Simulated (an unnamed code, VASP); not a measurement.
# Si3Sb2 in VASP and in the unnamed code

Contents of INCAR:

```
ALGO = Normal
EDIFF = 1E-7
EDIFFG = -0.04
ENCUT = 600
GGA = PE
IBRION = 2
ISIF = 3
ISMEAR = 0
LASPH = True
LCHARG = False
LREAL = False
LWAVE = False
NELM = 100
NSW = 90
PREC = Accurate
SIGMA = 0.1
```

The input KPOINTS:

```
k-points
0
Gamma
  6 6 4
```

Contents of POSCAR:

```
Si3Sb2
1.0
    4.1767117953      0.0000000000      0.0000000000
   -2.0883558977      3.6171385190      0.0000000000
    0.0000000000      0.0000000000      6.4982851029
Si Sb
3 2
Direct
    0.0000000000      0.0000000000      0.0000000000
    0.3333333333      0.6666666667      0.6450000000
    0.6666666667      0.3333333333      0.3550000000
    0.3333333333      0.6666666667      0.2450000000
    0.6666666667      0.3333333333      0.7550000000
```

Input for the unnamed code:

```yaml
crystal:
  lattice:
    - [4.1767117953, 0.0, 0.0]
    - [-2.0883558977, 3.617138519, 0.0]
    - [0.0, 0.0, 6.4982851029]
  atoms:
    - { symbol: Si, position: [0.0, 0.0, 0.0] }
    - { symbol: Si, position: [0.3333333333, 0.6666666667, 0.645] }
    - { symbol: Si, position: [0.6666666667, 0.3333333333, 0.355] }
    - { symbol: Sb, position: [0.3333333333, 0.6666666667, 0.245] }
    - { symbol: Sb, position: [0.6666666667, 0.3333333333, 0.755] }
basis:
  ecutwfc: 420
kpoints:
  mp_grid: { grid: [6, 6, 4] }
hamiltonian:
  xc: pbe
scf:
  occupations: { method: gaussian, width: 0.1 }
  lower_state_search: "off"
output:
  forces: true
  stress: true
  eigenvalues: true
relax:
  adjacent_minimum: "off"
  f_tol: 0.04
  max_steps: 70
  cell: { stress_tol: 0.4 }
```

Alike in both runs: task relaxation of cell and atoms; functional PBE; k mesh 6 × 6 × 4; occupations gaussian, width 0.1 eV; no spin polarisation.

|  | VASP | unnamed code |
| --- | --- | --- |
| version | VASP 6.6.1 | unnamed code |
| potentials or method | VASP PAW PBE potentials, release 64 (Si, Sb) | scalar-relativistic, plane waves, PAW |
| plane-wave cutoff (eV) | 600 | 420 |
| valence electrons in the cell | 22 | 42 |

```tsv
	VASP	unnamed code	unnamed code less VASP
gap on the k mesh at the Fermi level, each at its own relaxed structure (eV)	none	none	-
relaxed volume (Å³/atom)	23.47	24.56	+1.087
relaxed length of the cell vector where the two differ most in proportion (Å)	6.371	9.088	+2.7167
```

A gap of «none» marks a metal or a gap that the smearing closes. One of these differences is far larger than is usual between the two programs; its cause wasn't traced. VASP's potentials hold 22 valence electrons a cell and the unnamed code's 42, so a difference there can come from the potentials and not from the codes.

Neither program's run includes spin-orbit coupling. Noted on VASP's run: the volume moved by over 15 %.

Run times:

- unnamed code: 94 s of wall time on 1 thread of an Arm Neoverse V1, started by `dft run input.yaml --threads 1 --pin off --max-ram 2560MiB --backend cpu --events-out ev --progress --plain --runs-dir out`.

Each time is that of a single run on a shared host, so it is rough. The unnamed code's time covers its whole relaxation, of 21 steps. The unnamed code was a development build. These times show the scale of the cost.
